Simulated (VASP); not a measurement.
# SbS3 (P4/mmm) in VASP: single point with PBE

Aim: the single point of SbS3 with PBE.

Program: VASP 6.6.1. These are calculated values, not measurements. Logs are shortened: lines on timing, memory, paths and dates and some standing lists are left out, and cuts for length are marked.

## 1. The cell of the first run

The structure is tetragonal, space group P4/mmm (No. 123). The conventional cell has a = 4.486 Å, b = 4.486 Å, c = 4.301 Å, α = 90.00°, β = 90.00°, γ = 90.00°. Sb (site symmetry 4/mmm) has 12 S at 3.11 to 3.17 Å within 4.1 Å. S (site symmetry 4/mmm) has 8 S at 3.11 Å and 4 Sb at 3.17 Å within 4.1 Å. S (site symmetry mmm) has 4 Sb at 3.11 Å and 8 S at 3.11 to 3.17 Å within 4.1 Å.

The cell was generated, and may not be a known phase.

## 2. Single point, PBE

INCAR

```
  PREC = Accurate
  ENCUT = 500
  EDIFF = 1E-6
  ISMEAR = 0
  SIGMA = 0.1
  LREAL = F
  LASPH = T
  NELM = 120
  ALGO = Normal
  ISIF = 2
  LWAVE = F
  LCHARG = T
  GGA = PE
  LELF = T
  LVHAR = T
  NBANDS = 20
  GGA_COMPAT = F
```

KPOINTS

```
Automatic mesh
0
Gamma
  4 4 4
```

POSCAR

```
SbS3
1.0
    4.4858882200      0.0000000000      0.0000000000
    0.0000000000      4.4858882200      0.0000000000
    0.0000000000      0.0000000000      4.3009030500
Sb S
1 3
Direct
    0.0000000000      0.0000000000      0.0000000000
    0.5000000000      0.5000000000      0.0000000000
    0.0000000000      0.5000000000      0.5000000000
    0.5000000000      0.0000000000      0.5000000000
```

Potentials or basis: VASP PAW PBE potentials, release 64 (Sb, S).

On the command line:

```console
$ cat potpaw_PBE.64/Sb/POTCAR potpaw_PBE.64/S/POTCAR > POTCAR
$ mpirun -np 1 vasp_std > vasp.out
```

OUTCAR:

```text
PREC = Accurate
   ENCUT = 500
   EDIFF = 1E-6
   ISMEAR = 0
   LREAL = F
   LASPH = T
   NELM = 120
   ISIF = 2
   GGA = PE

 ion  position               nearest neighbor table
   1  0.000  0.000  0.000-   3 3.11   4 3.11   3 3.11   4 3.11   3 3.11   3 3.11   4 3.11   4 3.11
                             2 3.17   2 3.17   2 3.17   2 3.17
   2  0.500  0.500  0.000-   1 3.17   1 3.17   1 3.17   1 3.17
   3  0.000  0.500  0.500-   1 3.11   1 3.11   1 3.11   1 3.11
   4  0.500  0.000  0.500-   1 3.11   1 3.11   1 3.11   1 3.11

  LATTYP: Found a simple tetragonal cell.
 ALAT       =     4.4858882200
 C/A-ratio  =     0.9587628668

  Lattice vectors:

 A1 = (   4.4858882200,   0.0000000000,   0.0000000000)
 A2 = (   0.0000000000,   4.4858882200,   0.0000000000)
 A3 = (   0.0000000000,   0.0000000000,   4.3009030500)

Analysis of symmetry for initial positions (statically):
=====================================================================
 Subroutine PRICEL returns:
 Original cell was already a primitive cell.

 Routine SETGRP: Setting up the symmetry group for a
 simple tetragonal supercell.

 Subroutine GETGRP returns: Found 16 space group operations
 (whereof 16 operations were pure point group operations)
 out of a pool of 16 trial point group operations.

The static configuration has the point symmetry D_4h.

Analysis of symmetry for dynamics (positions and initial velocities):
=====================================================================
 Subroutine PRICEL returns:
 Original cell was already a primitive cell.

 Routine SETGRP: Setting up the symmetry group for a
 simple tetragonal supercell.

 Subroutine GETGRP returns: Found 16 space group operations
 (whereof 16 operations were pure point group operations)
 out of a pool of 16 trial point group operations.

The dynamic configuration has the point symmetry D_4h.

 Subroutine INISYM returns: Found 16 space group operations
 (whereof 16 operations are pure point group operations),
 and found     1 'primitive' translations

----------------------------------------------------------------------------------------

                                     Primitive cell

  volume of cell :      86.5479

  direct lattice vectors                    reciprocal lattice vectors
     4.485888220  0.000000000  0.000000000     0.222921292  0.000000000  0.000000000
     0.000000000  4.485888220  0.000000000     0.000000000  0.222921292  0.000000000
     0.000000000  0.000000000  4.300903050     0.000000000  0.000000000  0.232509310

  length of vectors
     4.485888220  4.485888220  4.300903050     0.222921292  0.222921292  0.232509310

  position of ions in fractional coordinates (direct lattice)
     0.000000000  0.000000000  0.000000000
     0.500000000  0.500000000  0.000000000
     0.000000000  0.500000000  0.500000000
     0.500000000  0.000000000  0.500000000

  ion indices of the primitive-cell ions
   primitive index   ion index
                 1           1
                 2           2
                 3           3
                 4           4

----------------------------------------------------------------------------------------

 KPOINTS: Automatic mesh

Automatic generation of k-mesh.
 Grid dimensions read from file:
 generate k-points for:    4    4    4

 Generating k-lattice:

  Cartesian coordinates                     Fractional coordinates (reciprocal lattice)
     0.055730323  0.000000000  0.000000000     0.250000000  0.000000000  0.000000000
     0.000000000  0.055730323  0.000000000     0.000000000  0.250000000  0.000000000
     0.000000000  0.000000000  0.058127327     0.000000000  0.000000000  0.250000000

  Length of vectors
     0.055730323  0.055730323  0.058127327

  Shift w.r.t. Gamma in fractional coordinates (k-lattice)
     0.000000000  0.000000000  0.000000000

 Subroutine IBZKPT returns following result:
 ===========================================

 Found     18 irreducible k-points:

 Following reciprocal coordinates:
            Coordinates               Weight
  0.000000  0.000000  0.000000      1.000000
  0.250000  0.000000  0.000000      4.000000
  0.500000  0.000000  0.000000      2.000000
  0.250000  0.250000  0.000000      4.000000
  0.500000  0.250000  0.000000      4.000000
  0.500000  0.500000  0.000000      1.000000
[... 10 lines left out ...]
  0.500000  0.250000  0.500000      4.000000
  0.500000  0.500000  0.500000      1.000000
   k-points           NKPTS =     18   k-points in BZ     NKDIM =     18   number of bands    NBANDS=     20
   number of dos      NEDOS =    301   number of ions     NIONS =      4
   total plane-waves  NPLWV =  41472
   dimension x,y,z NGX =    36 NGY =   36 NGZ =   32
   dimension x,y,z NGXF=    72 NGYF=   72 NGZF=   64
   ions per type =               1   3
   NGX,Y,Z   is equivalent  to a cutoff of  13.34, 13.34, 12.37 a.u.
   NGXF,Y,Z  is equivalent  to a cutoff of  26.68, 26.68, 24.74 a.u.
 SYSTEM =  unknown system
   PREC   = accura    normal or accurate (medium, high low for compatibility)
   ISTART =      0    job   : 0-new  1-cont  2-samecut
   ICHARG =      2    charge: 1-file 2-atom 10-const
   ISPIN  =      1    spin polarized calculation?
   LNONCOLLINEAR =      F non collinear calculations
   LSORBIT =      F    spin-orbit coupling
   LASPH  =      T    aspherical Exc in radial PAW
   ENCUT  =  500.0 eV  36.75 Ry    6.06 a.u.   8.18  8.18  7.84*2*pi/ulx,y,z
   NELM   =    120;   NELMIN=  2; NELMDL= -5     # of ELM steps
   EDIFF  = 0.1E-05   stopping-criterion for ELM
   LREAL  =      F    real-space projection
   EDIFFG = 0.1E-04   stopping-criterion for IOM
   NSW    =      0    number of steps for IOM
   IBRION =     -1    ionic relax: 0-MD 1-quasi-New 2-CG
   NFREE  =      0    steps in history (QN), initial steepest desc. (CG)
   ISIF   =      2    stress and relaxation
   ISYM   =      2    0-nonsym 1-usesym 2-fastsym
   POTIM  = 0.5000    time-step for ionic-motion
   TEBEG  =    0.0;   TEEND  =   0.0 temperature during run
   PSTRESS=    0.0 pullay stress
   NELECT =      23.0000    total number of electrons
   NUPDOWN=      -1.0000    fix difference up-down
   EMIN   =  10.00;   EMAX   =-10.00  energy-range for DOS
   EFERMI =   0.00;   METHOD = LEGACY
   ISMEAR =     0;   SIGMA  =   0.10  broadening in eV -4-tet -1-fermi 0-gaus
   EFERMI_NEDOS =   21; number of points for ismear=-14 and -15
   IALGO  =     38    algorithm
   IMIX   =      4    mixing-type and parameters
     AMIX     =   0.40;   BMIX     =  1.00
     AMIX_MAG =   1.60;   BMIX_MAG =  1.00
  volume/ion in A,a.u.               =      21.64       146.01
  Fermi-wavevector in a.u.,A,eV,Ry     =   1.052524  1.988982 15.072621  1.107806
  Thomas-Fermi vector in A             =   2.187610
   LORBIT       =      0    0 simple, 1 ext, 2 COOP (PROOUT), +10 PAW based schemes
   GGA     = PE    functional components
   LHFCALC =     F    Hartree Fock is set to
   AEXX    =    0.0000 exact exchange contribution
   IVDW    =     0    specifies the selected vdW correction
   LEPSILON=     F    determine dielectric tensor
   LRPA    =     F    only Hartree local field effects (RPA)
 non-spin polarized calculation
 Gauss-broadening in eV      SIGMA  =   0.10
  energy-cutoff  :      500.00
  volume of cell :       86.55
 maximum number of plane-waves:      2224
 NGX is ok and might be reduce to    36
   NGX = 17   NGY = 17   NGZ = 15

 number of electron      22.9999999 magnetization

 Free energy of the ion-electron system (eV)
  ---------------------------------------------------
  ext. energy  EPLUGINS =         0.00000000
  ---------------------------------------------------
  free energy    TOTEN  =       -13.18016957 eV

  energy without entropy =      -13.14618238  energy(sigma->0) =      -13.16317598

 E-fermi :   5.6817     XC(G=0): -10.0991

 val. band max:        5.6733774945   @ k =   0.5000   0.2500   0.2500
 cond. band min:       5.6942477339   @ k =   0.5000   0.0000   0.0000
 fundamental gap:      0.0208702394
 Fermi energy:         5.6816823190

 k-point     1 :       0.0000    0.0000    0.0000
  band No.  band energies     occupation
      1      -8.5838      2.00000
      2      -5.3993      2.00000
      3      -5.2082      2.00000
      4      -2.0007      2.00000
      5       0.8329      2.00000
      6       0.8329      2.00000
[... 12 lines left out ...]
     19      11.7758      0.00000
     20      12.0663      0.00000

 k-point     2 :       0.2500    0.0000    0.0000
  band No.  band energies     occupation
      1      -8.2395      2.00000
      2      -5.9667      2.00000
      3      -5.2166      2.00000
      4      -2.4512      2.00000
      5       1.2240      2.00000
      6       1.5033      2.00000
[... 12 lines left out ...]
     19      12.5191      0.00000
     20      13.4377      0.00000

 k-point     3 :       0.5000    0.0000    0.0000
  band No.  band energies     occupation
      1      -7.4597      2.00000
      2      -7.0188      2.00000
      3      -5.1792      2.00000
      4      -2.6370      2.00000
      5       2.2588      2.00000
      6       2.4159      2.00000
[... 12 lines left out ...]
     19      13.8979      0.00000
     20      14.2108      0.00000

 k-point     4 :       0.2500    0.2500    0.0000
  band No.  band energies     occupation
      1      -7.9112      2.00000
      2      -6.0074      2.00000
      3      -5.5614      2.00000
      4      -2.9250      2.00000
      5       1.8858      2.00000
      6       2.0443      2.00000
[... 291 lines left out ...]
 k-point    17 :       0.5000    0.2500    0.5000
  band No.  band energies     occupation
      1      -6.3180      2.00000
      2      -6.3001      2.00000
      3      -6.2824      2.00000
      4      -3.4533      2.00000
      5       0.7880      2.00000
      6       0.8141      2.00000
[... 12 lines left out ...]
     19      14.8175      0.00000
     20      15.6242      0.00000

 k-point    18 :       0.5000    0.5000    0.5000
  band No.  band energies     occupation
      1      -6.2000      2.00000
      2      -6.2000      2.00000
      3      -6.1870      2.00000
      4      -3.0406      2.00000
      5       0.0224      2.00000
      6       0.0573      2.00000
[... 12 lines left out ...]
     19      13.7469      0.00000
     20      15.9934      0.00000

------------------------ aborting loop because EDIFF is reached ----------------------------------------

  FORCE on cell =-STRESS in cart. coord.  units (eV):
  Direction    XX          YY          ZZ          XY          YZ          ZX
  --------------------------------------------------------------------------------------
  -------------------------------------------------------------------------------------
  Total       -3.2780923     -3.2780923     -5.0497926      0.0000000      0.0000000      0.0000000
  in kB      -60.6841422    -60.6841422    -93.4819090      0.0000000      0.0000000      0.0000000
  external PRESSURE =     -71.6167311 kB  Pullay stress =       0.0000000 kB

 VOLUME and BASIS-vectors are now :
 -----------------------------------------------------------------------------
  energy-cutoff  :      500.00
  volume of cell :       86.55
      direct lattice vectors                 reciprocal lattice vectors
     4.485888220  0.000000000  0.000000000     0.222921292  0.000000000  0.000000000
     0.000000000  4.485888220  0.000000000     0.000000000  0.222921292  0.000000000
     0.000000000  0.000000000  4.300903050     0.000000000  0.000000000  0.232509310

 POSITION                                       TOTAL-FORCE (eV/Angst)
 -----------------------------------------------------------------------------------
      0.00000      0.00000      0.00000         0.000000      0.000000      0.000000
      2.24294      2.24294      0.00000         0.000000      0.000000      0.000000
      0.00000      2.24294      2.15045         0.000000      0.000000      0.000000
      2.24294      0.00000      2.15045         0.000000      0.000000      0.000000
 -----------------------------------------------------------------------------------
    total drift:                               -0.000000      0.000000      0.000000

  FREE ENERGIE OF THE ION-ELECTRON SYSTEM (eV)
  ---------------------------------------------------
  free  energy   TOTEN  =       -13.1801695711 eV

  energy  without entropy=      -13.1461823846  energy(sigma->0) =      -13.16317598
```

Wall time 20 s (1 thread of Intel Xeon (Emerald Rapids), shared host); peak memory 0.19 GiB.

What came out:

- Free energy: -13.1802 eV
- Pressure: -7.2 GPa
- Band gap on the k mesh: zero (an odd number of electrons rules out a gap without spin polarisation)

Levels at points of the mesh, in eV from the Fermi level:
| k point | band 9 | band 10 | band 11 | band 12 | band 13 | band 14 | band 15 | band 16 |
| --- | --- | --- | --- | --- | --- | --- | --- | --- |
| (0.00, 0.00, 0.00) | -1.07 | -1.02 | 0.05 | 0.11 | 0.11 | 3.70 | 3.70 | 3.75 |
| (0.50, 0.00, 0.00) | -1.90 | -1.51 | -0.67 | 0.01 | 0.23 | 0.41 | 2.13 | 2.30 |
| (0.50, 0.50, 0.00) | -1.99 | -1.99 | -1.74 | -0.18 | 0.51 | 0.69 | 2.70 | 2.70 |
| (0.00, 0.00, 0.50) | -2.12 | -1.60 | -0.51 | -0.08 | 0.07 | 0.07 | 1.87 | 1.87 |
| (0.50, 0.00, 0.50) | -2.12 | -2.07 | -1.86 | -0.40 | 0.83 | 0.99 | 3.02 | 3.15 |
| (0.50, 0.50, 0.50) | 0.57 | 0.81 | 0.86 | 0.86 | 1.16 | 3.84 | 3.84 | 4.10 |

Caveat: the k points lie up to 0.37 Å⁻¹ apart, too coarse for converged energies and pressures of a metal; spin-orbit coupling is left out, which moves the levels of the heavy elements; an odd number of electrons without spin polarisation forces a metal; a magnetic or distorted state may lie lower.

The gap in the log of VASP goes by the Fermi energy; the results here count the filled bands.